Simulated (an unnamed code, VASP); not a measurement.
Two plane-wave programs on NaPdC

```xyz
3
Lattice="3.3032 0.0000 0.0000 0.0000 3.3032 0.0000 0.0000 0.0000 5.4616" Properties=species:S:1:pos:R:3 pbc="T T T"
Na    0.0000    0.0000    2.7308
Pd    0.0000    0.0000    0.0000
C     1.6516    1.6516    0.0000
```

Alike in both runs: task relaxation of cell and atoms; functional PBE; k mesh 6 × 6 × 4; occupations gaussian, width 0.1 eV; no spin polarisation.

|  | VASP | unnamed code |
| --- | --- | --- |
| version | VASP 6.6.1 | unnamed code |
| potentials or method | VASP PAW PBE potentials, release 64 (Na_pv, Pd, C), cutoff 600 eV | scalar-relativistic, plane waves, PAW |
| valence electrons in the cell | 21 | 31 |

|  | VASP | unnamed code | unnamed code less VASP |
| --- | --- | --- | --- |
| gap on the k mesh at the Fermi level, each at its own relaxed structure (eV) | none | none | - |
| relaxed volume (Å³/atom) | 16.46 | 16.46 | +0.002 |
| relaxed length of the cell vector where the two differ most in proportion (Å) | 5.480 | 5.487 | +0.0066 |

A gap of «none» marks a metal or a gap that the smearing closes. VASP's potentials hold 21 valence electrons a cell and the unnamed code's 31, so a difference there can come from the potentials and not from the codes.

Noted on VASP's run: the volume moved by over 15 %.

Cost of the runs:

|  | VASP | unnamed code |
| --- | --- | --- |
| wall time | not given | 6.7 s |
| run on | 1 core | 1 thread |
| processor | Intel Xeon Platinum 8375C (Ice Lake) | Intel Xeon 6975P-C (Granite Rapids) |
| launch command | `mpirun -np 1 vasp_std > vasp.out` | `dft run input.yaml --threads 1 --pin off --max-ram 2048MiB --backend cpu --events-out ev --progress --plain --runs-dir out` |

Each run was timed once on a shared host, so it is rough. The unnamed code's time covers its whole relaxation, of 6 steps. The unnamed code was a development build.
